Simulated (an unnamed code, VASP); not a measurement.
Two plane-wave programs on BN

```xyz
2
Lattice="2.3010 0.0000 0.0000 -1.1505 1.9927 0.0000 0.0000 0.0000 28.0000" Properties=species:S:1:pos:R:3 pbc="T T T"
B     0.0000    1.3285   14.2145
N     1.1505    0.6642   13.7855
```

Alike in both runs: task single point; functional LDA; k mesh 12 × 12 × 1; occupations gaussian, width 0.02 eV; no spin polarisation.

|  | VASP | unnamed code |
| --- | --- | --- |
| version | VASP 6.6.1 | unnamed code |
| potentials or method | VASP PAW LDA potentials, release 64 (B, N), cutoff 520 eV | scalar-relativistic, plane waves, PAW |
| valence electrons in the cell | 8 | 8 |

VASP gave:

* gap on the k mesh at the Fermi level (eV): 1.63
* least direct gap on the mesh (eV): 1.63
* rms of the force components (eV/Å): 3.405

What did the unnamed code give for the same quantities?

gap on the k mesh at the Fermi level (eV): 1.63; least direct gap on the mesh (eV): 1.63; rms of the force components (eV/Å): 3.419.

LDA's correlation is that of Perdew and Zunger in VASP and of Perdew and Wang (1992) in the unnamed code. Atom by atom the forces differ by 0.013 eV/Å (rms over components).

Time and hardware:

- unnamed code: 1.6 s of wall time on 1 thread of an Intel Xeon 6975P-C (Granite Rapids), started by `dft run input.yaml --threads 1 --pin off --max-ram 3072MiB --backend cpu --events-out ev --progress --plain --runs-dir out`.

Each run was timed once on a host shared with other jobs, which can slow it. A run may also have computed things that aren't shown. The unnamed code was a development build. These times show the scale of the cost.
